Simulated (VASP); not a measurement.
Set up this calculation in VASP 6.6.1, as the native input.

| Quantity | Value |
| --- | --- |
| Task | single point |
| Functional | r2SCAN |
| Dispersion | rVV10 |
| Potentials or basis | VASP PAW PBE potentials, release 64 (Se, W_sv) |
| Cutoff | 440 eV |
| k mesh | 12 × 12 × 1 |
| Occupations | gaussian, width 0.04 eV |
| Spin | no spin polarisation |
| Dipole correction | yes |
| Further INCAR settings | ALGO = Normal; EDIFF = 1e-06; NBANDS = 20 |

System: WSe2, a slab with vacuum.

```xyz
3
Lattice="3.2660 0.0000 0.0000 -1.6330 2.8284 0.0000 0.0000 0.0000 24.7600" Properties=species:S:1:pos:R:3 pbc="T T T"
Se    1.6330    0.9428    7.4791
Se    1.6330    0.9428   10.8323
W     0.0000    1.8856    9.1559
```

One way to write it, as run:

POSCAR

```
WSe2
1.0
    3.2659941667      0.0000000000      0.0000000000
   -1.6329970833      2.8284339170      0.0000000000
    0.0000000000      0.0000000000     24.7600000000
Se W
2 1
Direct
    0.6666666667      0.3333333333      0.3020632513
    0.6666666667      0.3333333333      0.4374911326
    0.3333333333      0.6666666667      0.3697870769
```

INCAR.step1

```
PREC     = Accurate       # precision mode
ENCUT    = 440            # plane-wave cutoff, eV
ISMEAR   = 0              # smearing method
SIGMA    = 0.04           # smearing width, eV
LREAL    = F              # projectors in reciprocal space
LASPH    = T              # aspherical terms in the spheres
NELM     = 120            # most SCF steps
LDIPOL   = T            
IDIPOL   = 3            
DIPOL    = 0.5 0.5 0.370
NBANDS   = 20             # bands
GGA      = PE             # functional
ALGO     = Normal         # electronic algorithm
EDIFF    = 1E-5           # SCF threshold, eV
LWAVE    = T              # write WAVECAR
LCHARG   = F              # write CHGCAR
GGA_COMPAT= F            
NELMDL   = -8
```

INCAR.step2

```
PREC     = Accurate       # precision mode
ENCUT    = 440            # plane-wave cutoff, eV
EDIFF    = 1E-6           # SCF threshold, eV
ISMEAR   = 0              # smearing method
SIGMA    = 0.04           # smearing width, eV
LREAL    = F              # projectors in reciprocal space
LASPH    = T              # aspherical terms in the spheres
NELM     = 120            # most SCF steps
ALGO     = Normal         # electronic algorithm
ISIF     = 2              # what is computed and relaxed
LWAVE    = F              # write WAVECAR
LCHARG   = F              # write CHGCAR
LDIPOL   = T            
IDIPOL   = 3            
DIPOL    = 0.5 0.5 0.370
METAGGA  = R2SCAN         # meta-GGA
LMIXTAU  = T            
LUSE_VDW = T            
IVDW_NL  = 2            
BPARAM   = 11.95        
CPARAM   = 0.0093       
NBANDS   = 20             # bands
ISTART   = 1            
GGA_COMPAT= F
```

KPOINTS

```
regular mesh
0
Gamma
  12 12 1
```

Potentials or basis: VASP PAW PBE potentials, release 64 (Se, W_sv).

The run is started by

```bash
$ cat potpaw_PBE.64/Se/POTCAR potpaw_PBE.64/W_sv/POTCAR > POTCAR
$ cp INCAR.step1 INCAR
$ mpirun -np 1 vasp_std > vasp.out
$ cp INCAR.step2 INCAR
$ mpirun -np 1 vasp_std > vasp.out
```

It gave:

```
Largest force          : 0.087 eV/Å
Band gap on the k mesh : 1.83 eV (least direct gap 1.84 eV)
```

Caveat: the PAW data sets were made with another functional, which shifts forces and pressure a little; spin-orbit coupling is left out, which moves the levels of the heavy elements.

Run time: 7.9 min on 1 thread of Intel Xeon 8481C (shared host), peak memory 0.74 GiB.
